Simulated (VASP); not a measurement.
Wanted: the native input for a VASP 6.6.1 run.

* Task: relaxation of cell and atoms
* Functional: LDA
* Potentials or basis: VASP PAW LDA potentials, release 64 (Au)
* Cutoff: 500 eV
* k mesh: 9 × 9 × 5
* Occupations: fermi-dirac, width 0.05 eV
* Spin: no spin polarisation
* Dipole correction: no
* Further INCAR settings: ALGO = Normal; EDIFF = 1e-07; IBRION = 2; EDIFFG = -0.02; NSW = 80; ISIF = 3

The structure of Au lies in POSCAR:

```
Au
1.0
    2.9000000000      0.0000000000      0.0000000000
   -1.4500000000      2.5114700000      0.0000000000
    0.0000000000      0.0000000000      4.8800000000
Au
2
Direct
    0.3333333333      0.6666666667      0.7500000000
    0.6666666667      0.3333333333      0.2500000000
```

This isn't the form of Au at room conditions, which is fcc.

These files were run (other wordings do the same):

INCAR

```
PREC = Accurate
ENCUT = 500
EDIFF = 1E-7
ISMEAR = -1
SIGMA = 0.05
LREAL = F
LASPH = T
NELM = 120
ALGO = Normal
ISIF = 3
LWAVE = F
LCHARG = F
GGA = CA
IBRION = 2
NSW = 80
EDIFFG = -0.02
GGA_COMPAT = F
NELMIN = 4
```

KPOINTS

```
Automatic mesh
0
Gamma
  9 9 5
```

Potentials or basis: VASP PAW LDA potentials, release 64 (Au).

Run with:

```bash
$ cat potpaw_LDA.64/Au/POTCAR > POTCAR
$ mpirun -np 1 vasp_std > vasp.out
```

It gave:

```yaml
Relaxed_volume: 16.63 Å³/atom
Relaxed_cell: a = 2.844 Å, b = 2.844 Å, c = 4.749 Å, α = 90.00°, β = 90.00°, γ = 120.00°
Space_group_after_relaxing_to_0.1_Å: P6_3/mmc (No. 194)
Energy_gained_by_relaxing: 41.0 meV/atom
Ionic_steps: 9
Pressure_after_relaxing: 0.0 GPa
Band_gap_on_the_k_mesh: zero (bands 11 and 12 overlap by 6.22 eV)
```

Caveat: spin-orbit coupling is left out, which moves the levels of the heavy elements.

Wall time 51 s on 1 thread of Intel Xeon 8481C, on a shared host, peak memory 0.16 GiB.
